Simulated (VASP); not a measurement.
Wanted: the native input for a VASP 6.6.1 run.

- Task: single point
- Functional: PBE
- Potentials or basis: VASP PAW PBE potentials, release 64 (Co, Al)
- Cutoff: 600 eV
- k mesh: 14 × 14 × 14
- Occupations: fermi-dirac, width 0.08 eV
- Spin: no spin polarisation
- Dipole correction: no
- Further INCAR settings: ALGO = Normal; EDIFF = 1e-06; NBANDS = 13

The structure of AlCo (rocksalt type) lies in POSCAR:

```
AlCo
1.0
    0.0000000000      2.3949805772      2.3949805772
    2.3949805772      0.0000000000      2.3949805772
    2.3949805772      2.3949805772      0.0000000000
Co Al
1 1
Direct
    0.0000000000      0.0000000000      0.0000000000
    0.5000000000      0.5000000000      0.5000000000
```

The input as run:

INCAR

```
SYSTEM = AlCo
PREC = Accurate ; ENCUT = 600
EDIFF = 1E-6 ; ISMEAR = -1
SIGMA = 0.08 ; LREAL = .False.
LASPH = .True. ; NELM = 120
ALGO = Normal ; ISIF = 2
LWAVE = .False. ; LCHARG = .True.
GGA = PE ; LELF = .True.
LVHAR = .True. ; NBANDS = 13
GGA_COMPAT = .False.
```

KPOINTS

```
Automatic mesh
0
Gamma
  14 14 14
  0 0 0
```

Potentials or basis: VASP PAW PBE potentials, release 64 (Co, Al).

The run is started by

```sh
$ cat potpaw_PBE.64/Co/POTCAR potpaw_PBE.64/Al/POTCAR > POTCAR
$ mpirun -np 1 vasp_std > vasp.out
```

Results of the run:

* Pressure: -0.1 GPa
* Band gap on the k mesh: zero (bands 6 and 7 overlap by 0.18 eV)

Caveat: the run has no spin polarisation.

It took 25 s on 1 thread of Intel Xeon 8481C, on a shared host, peak memory 0.19 GiB.
